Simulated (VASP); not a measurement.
Wanted: the native input for a VASP 6.6.1 run.

```
Task                    : single point
Functional              : PBE
Potentials or basis     : VASP PAW PBE potentials, release 64 (Hg, Te)
Cutoff                  : 520 eV
k mesh                  : 10 × 10 × 10
Occupations             : gaussian, width 0.05 eV
Spin                    : non-collinear spin, zero start, spin-orbit coupling
Starting moments        : [[0.0, 0.0, 0.0], [0.0, 0.0, 0.0]] μB
Dipole correction       : no
k mesh for the DOS      : 15 × 15 × 15
Occupations for the DOS : tetrahedron
Further INCAR settings  : ALGO = Normal; EDIFF = 1e-07
```

HgTe:

```
CELL_PARAMETERS angstrom
0.00000 3.31455 3.31455
3.31455 0.00000 3.31455
3.31455 3.31455 0.00000
ATOMIC_POSITIONS crystal
Hg 0.00000 0.00000 0.00000
Te 0.25000 0.25000 0.25000
```

The input as run:

POSCAR

```
HgTe
1.0
    0.0000000000      3.3145473740      3.3145473740
    3.3145473740      0.0000000000      3.3145473740
    3.3145473740      3.3145473740      0.0000000000
Hg Te
1 1
Direct
    0.0000000000      0.0000000000      0.0000000000
    0.2500000000      0.2500000000      0.2500000000
```

INCAR.step1

```
PREC = Accurate
ENCUT = 520
EDIFF = 1E-7
ISMEAR = 0
SIGMA = 0.05
LREAL = F
LASPH = T
NELM = 150
ALGO = Normal
ISIF = 2
LWAVE = F
LCHARG = T
LNONCOLLINEAR = T
MAGMOM = 0 0 0 0 0 0
LSORBIT = T
GGA_COMPAT = F
LORBMOM = T
GGA = PE
NBANDS = 30
```

KPOINTS.step1

```
Automatic mesh
0
Gamma
  10 10 10
```

INCAR.step2

```
PREC = Accurate
ENCUT = 520
EDIFF = 1E-7
ISMEAR = -5
SIGMA = 0.05
LREAL = F
LASPH = T
NELM = 150
ALGO = Normal
ISIF = 2
LWAVE = F
LCHARG = F
LNONCOLLINEAR = T
MAGMOM = 0 0 0 0 0 0
LORBIT = 10
LSORBIT = T
GGA_COMPAT = F
LORBMOM = T
GGA = PE
NEDOS = 2001
ICHARG = 11
```

KPOINTS.step2

```
Automatic mesh
0
Gamma
  15 15 15
```

Potentials or basis: VASP PAW PBE potentials, release 64 (Hg, Te).

Run with:

```sh
$ cat potpaw_PBE.64/Hg/POTCAR potpaw_PBE.64/Te/POTCAR > POTCAR
$ cp INCAR.step1 INCAR
$ cp KPOINTS.step1 KPOINTS
$ mpirun -np 1 vasp_ncl > vasp.out
$ cp INCAR.step2 INCAR
$ cp KPOINTS.step2 KPOINTS
$ mpirun -np 1 vasp_ncl > vasp.out
```

It gave:

* Net moment: 0.00 μB per cell
* Valence electrons inside the program's atomic spheres: Hg 10.48; Te 3.34

Wall time 5.7 min on 1 thread of Intel(R) Xeon(R) 6975P-C (Granite Rapids), with other jobs on the host, peak memory 0.77 GiB.
